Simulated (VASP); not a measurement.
# C (P6_3/mmc) in VASP: notebook, part 2 of 2

VASP 6.6.1. Earlier steps stand in the parts before.

## Step 3: Single point, r2SCAN (in-plane strain +0.02)

The input, POSCAR:

```
C
1.0
    2.5048452167      0.0000000000      0.0000000000
   -1.2524226084      2.1692595902      0.0000000000
    0.0000000000      0.0000000000      6.9844902091
C
4
Direct
    0.0000000000      0.0000000000      0.0024974159
    0.0000000000      0.0000000000      0.5024974159
    0.3333333333      0.6666666667      0.0025025841
    0.6666666667      0.3333333333      0.5025025841
```

The input, INCAR.step1:

```
SYSTEM = C
  PREC = Accurate
  ENCUT = 660
  ISMEAR = 0
  SIGMA = 0.01
  LREAL = .FALSE.
  LASPH = .TRUE.
  NELM = 120
  NBANDS = 16
  GGA = PE
  ALGO = Normal
  EDIFF = 1E-5
  LWAVE = .TRUE.
  LCHARG = .FALSE.
  GGA_COMPAT = .FALSE.
```

The input, INCAR.step2:

```
SYSTEM = C
  PREC = Accurate
  ENCUT = 660
  EDIFF = 1E-6
  ISMEAR = 0
  SIGMA = 0.01
  LREAL = .FALSE.
  LASPH = .TRUE.
  NELM = 120
  ALGO = Normal
  ISIF = 2
  LWAVE = .FALSE.
  LCHARG = .TRUE.
  METAGGA = R2SCAN
  LMIXTAU = .TRUE.
  LELF = .TRUE.
  LVHAR = .TRUE.
  NBANDS = 16
  ISTART = 1
  GGA_COMPAT = .FALSE.
```

The input, KPOINTS:

```
regular mesh
0
G
  10 10 4
  0 0 0
```

Potentials or basis: VASP PAW PBE potentials, release 64 (C).

The run is started by

```
> cat potpaw_PBE.64/C/POTCAR > POTCAR
> cp INCAR.step1 INCAR
> mpirun -np 1 vasp_std > vasp.out
> cp INCAR.step2 INCAR
> mpirun -np 1 vasp_std > vasp.out
```

OUTCAR:

```text
SYSTEM = C
   PREC = Accurate
   ENCUT = 660
   EDIFF = 1E-6
   ISMEAR = 0
   LREAL = .FALSE.
   LASPH = .TRUE.
   NELM = 120
   ISIF = 2
   METAGGA = R2SCAN
   ISTART = 1

 ion  position               nearest neighbor table
   1  0.000  0.000  0.002-   3 1.45   3 1.45   3 1.45
   2  0.000  0.000  0.502-   4 1.45   4 1.45   4 1.45
   3  0.333  0.667  0.003-   1 1.45   1 1.45   1 1.45
   4  0.667  0.333  0.503-   2 1.45   2 1.45   2 1.45

  LATTYP: Found a hexagonal cell.
 ALAT       =     2.5048452167
 C/A-ratio  =     2.7883919384

  Lattice vectors:

 A1 = (   2.5048452167,   0.0000000000,   0.0000000000)
 A2 = (  -1.2524226084,   2.1692595902,   0.0000000000)
 A3 = (   0.0000000000,   0.0000000000,   6.9844902091)

Analysis of symmetry for initial positions (statically):
=====================================================================
 Subroutine PRICEL returns:
 Original cell was already a primitive cell.

 Routine SETGRP: Setting up the symmetry group for a
 hexagonal supercell.

 Subroutine GETGRP returns: Found 12 space group operations
 (whereof  6 operations were pure point group operations)
 out of a pool of 24 trial point group operations.

The static configuration has the point symmetry C_3v.
 The point group associated with its full space group is C_6v.

Analysis of symmetry for dynamics (positions and initial velocities):
=====================================================================
 Subroutine PRICEL returns:
 Original cell was already a primitive cell.

 Routine SETGRP: Setting up the symmetry group for a
 hexagonal supercell.

 Subroutine GETGRP returns: Found 12 space group operations
 (whereof  6 operations were pure point group operations)
 out of a pool of 24 trial point group operations.

The dynamic configuration has the point symmetry C_3v.
 The point group associated with its full space group is C_6v.

 Subroutine INISYM returns: Found 12 space group operations
 (whereof  6 operations are pure point group operations),
 and found     1 'primitive' translations

----------------------------------------------------------------------------------------

                                     Primitive cell

  volume of cell :      37.9513

  direct lattice vectors                    reciprocal lattice vectors
     2.504845217  0.000000000  0.000000000     0.399226265  0.230493392  0.000000000
    -1.252422608  2.169259590  0.000000000     0.000000000  0.460986783  0.000000000
     0.000000000  0.000000000  6.984490209     0.000000000  0.000000000  0.143174372

  length of vectors
     2.504845217  2.504845217  6.984490209     0.460986783  0.460986783  0.143174372

  position of ions in fractional coordinates (direct lattice)
     0.000000000  0.000000000  0.002497416
     0.000000000  0.000000000  0.502497416
     0.333333333  0.666666667  0.002502584
     0.666666667  0.333333333  0.502502584

  ion indices of the primitive-cell ions
   primitive index   ion index
                 1           1
                 2           2
                 3           3
                 4           4

[... 25 lines left out ...]

 Following reciprocal coordinates:
            Coordinates               Weight
  0.000000  0.000000  0.000000      1.000000
  0.100000 -0.000000  0.000000      6.000000
  0.200000 -0.000000  0.000000      6.000000
  0.300000 -0.000000  0.000000      6.000000
  0.400000 -0.000000  0.000000      6.000000
  0.500000 -0.000000  0.000000      3.000000
[... 16 lines left out ...]
  0.300000  0.100000  0.250000     24.000000
  0.400000  0.100000  0.250000     24.000000
 [... further k-points ...]
   k-points           NKPTS =     42   k-points in BZ     NKDIM =     42   number of bands    NBANDS=     16
   number of dos      NEDOS =    301   number of ions     NIONS =      4
   total plane-waves  NPLWV =  34560
   dimension x,y,z NGX =    24 NGY =   24 NGZ =   60
   dimension x,y,z NGXF=    48 NGYF=   48 NGZF=  120
   ions per type =               4
   NGX,Y,Z   is equivalent  to a cutoff of  15.93, 15.93, 14.28 a.u.
   NGXF,Y,Z  is equivalent  to a cutoff of  31.86, 31.86, 28.56 a.u.
 SYSTEM =  C
   PREC   = accura    normal or accurate (medium, high low for compatibility)
   ISTART =      1    job   : 0-new  1-cont  2-samecut
   ICHARG =      0    charge: 1-file 2-atom 10-const
   ISPIN  =      1    spin polarized calculation?
   LNONCOLLINEAR =      F non collinear calculations
   LSORBIT =      F    spin-orbit coupling
   LASPH  =      T    aspherical Exc in radial PAW
   ENCUT  =  660.0 eV  48.51 Ry    6.96 a.u.   5.25  5.25 14.63*2*pi/ulx,y,z
   NELM   =    120;   NELMIN=  2; NELMDL=  0     # of ELM steps
   EDIFF  = 0.1E-05   stopping-criterion for ELM
   LREAL  =      F    real-space projection
   EDIFFG = 0.1E-04   stopping-criterion for IOM
   NSW    =      0    number of steps for IOM
   IBRION =     -1    ionic relax: 0-MD 1-quasi-New 2-CG
   NFREE  =      0    steps in history (QN), initial steepest desc. (CG)
   ISIF   =      2    stress and relaxation
   ISYM   =      2    0-nonsym 1-usesym 2-fastsym
   POTIM  = 0.5000    time-step for ionic-motion
   TEBEG  =    0.0;   TEEND  =   0.0 temperature during run
   PSTRESS=    0.0 pullay stress
   NELECT =      16.0000    total number of electrons
   NUPDOWN=      -1.0000    fix difference up-down
   EMIN   =  10.00;   EMAX   =-10.00  energy-range for DOS
   EFERMI =   0.00;   METHOD = LEGACY
   ISMEAR =     0;   SIGMA  =   0.01  broadening in eV -4-tet -1-fermi 0-gaus
   EFERMI_NEDOS =   21; number of points for ismear=-14 and -15
   IALGO  =     38    algorithm
   IMIX   =      4    mixing-type and parameters
     AMIX     =   0.40;   BMIX     =  1.00
     AMIX_MAG =   1.60;   BMIX_MAG =  1.00
  volume/ion in A,a.u.               =       9.49        64.03
  Fermi-wavevector in a.u.,A,eV,Ry     =   1.227550  2.319733 20.502326  1.506878
  Thomas-Fermi vector in A             =   2.362509
   LORBIT       =      0    0 simple, 1 ext, 2 COOP (PROOUT), +10 PAW based schemes
   METAGGA = R2SCAN    functional components
   LHFCALC =     F    Hartree Fock is set to
   AEXX    =    0.0000 exact exchange contribution
   IVDW    =     0    specifies the selected vdW correction
   LEPSILON=     F    determine dielectric tensor
   LRPA    =     F    only Hartree local field effects (RPA)
 non-spin polarized calculation
 Gauss-broadening in eV      SIGMA  =   0.01
  energy-cutoff  :      660.00
  volume of cell :       37.95
 maximum number of plane-waves:      1476
 NGX is ok and might be reduce to    24

 number of electron      16.0000000 magnetization

 Free energy of the ion-electron system (eV)
  ---------------------------------------------------
  ext. energy  EPLUGINS =         0.00000000
  ---------------------------------------------------
  free energy    TOTEN  =       -39.68734126 eV

  energy without entropy =      -39.68734126  energy(sigma->0) =      -39.68734126

 E-fermi :   3.5122     XC(G=0): -10.7277

 val. band max:        3.3865000390   @ k =   0.3000   0.3000   0.0000
 cond. band min:       4.7669812838   @ k =   0.3000   0.3000   0.0000
 fundamental gap:      1.3804812448
 Fermi energy:         3.5122339050

 k-point     1 :       0.0000    0.0000    0.0000
  band No.  band energies     occupation
      1     -16.4608      2.00000
      2     -16.2383      2.00000
      3      -4.5029      2.00000
      4      -2.8266      2.00000
      5       0.7660      2.00000
      6       0.7660      2.00000
[... 433 lines left out ...]
      3      -8.9271      2.00000
      4      -8.8450      2.00000
      5      -3.3730      2.00000
      6      -3.3335      2.00000
[... 8 lines left out ...]
     15      17.5620      0.00000
     16      18.6919      0.00000

 [... further k-points ...]

------------------------ aborting loop because EDIFF is reached ----------------------------------------

  FORCE on cell =-STRESS in cart. coord.  units (eV):
  Direction    XX          YY          ZZ          XY          YZ          ZX
  --------------------------------------------------------------------------------------
  -------------------------------------------------------------------------------------
  Total       -5.2714602     -5.2714602     -0.0060796      0.0000000      0.0000000      0.0000000
  in kB     -222.5432286   -222.5432286     -0.2566583      0.0000000      0.0000000      0.0000000
  external PRESSURE =    -148.4477052 kB  Pullay stress =       0.0000000 kB

 VOLUME and BASIS-vectors are now :
 -----------------------------------------------------------------------------
  energy-cutoff  :      660.00
  volume of cell :       37.95
      direct lattice vectors                 reciprocal lattice vectors
     2.504845217  0.000000000  0.000000000     0.399226265  0.230493392  0.000000000
    -1.252422608  2.169259590  0.000000000     0.000000000  0.460986783  0.000000000
     0.000000000  0.000000000  6.984490209     0.000000000  0.000000000  0.143174372

 POSITION                                       TOTAL-FORCE (eV/Angst)
 -----------------------------------------------------------------------------------
      0.00000      0.00000      0.01744        -0.000000      0.000000      0.000240
      0.00000      0.00000      3.50969         0.000000     -0.000000      0.000240
     -0.00000      1.44617      0.01748         0.000000      0.000000     -0.000240
      1.25242      0.72309      3.50972        -0.000000      0.000000     -0.000240
 -----------------------------------------------------------------------------------
    total drift:                                0.000000      0.000000     -0.002020

  FREE ENERGIE OF THE ION-ELECTRON SYSTEM (eV)
  ---------------------------------------------------
  free  energy   TOTEN  =       -39.6873412608 eV

  energy  without entropy=      -39.6873412608  energy(sigma->0) =      -39.68734126
```

Run time: 1.9 min. Hardware: 1 thread of Intel Xeon (Emerald Rapids), shared host; peak memory 0.19 GiB.

Results:

| Quantity | Value |
| --- | --- |
| Free energy | -39.6873 eV |
| Pressure | -14.8 GPa |

Caveat: the cell differs from its parent crystal (in-plane strain +0.02); the stress differs along the axes, from -22 to -0 GPa; the PAW data sets were made with another functional, which shifts forces and pressure a little.
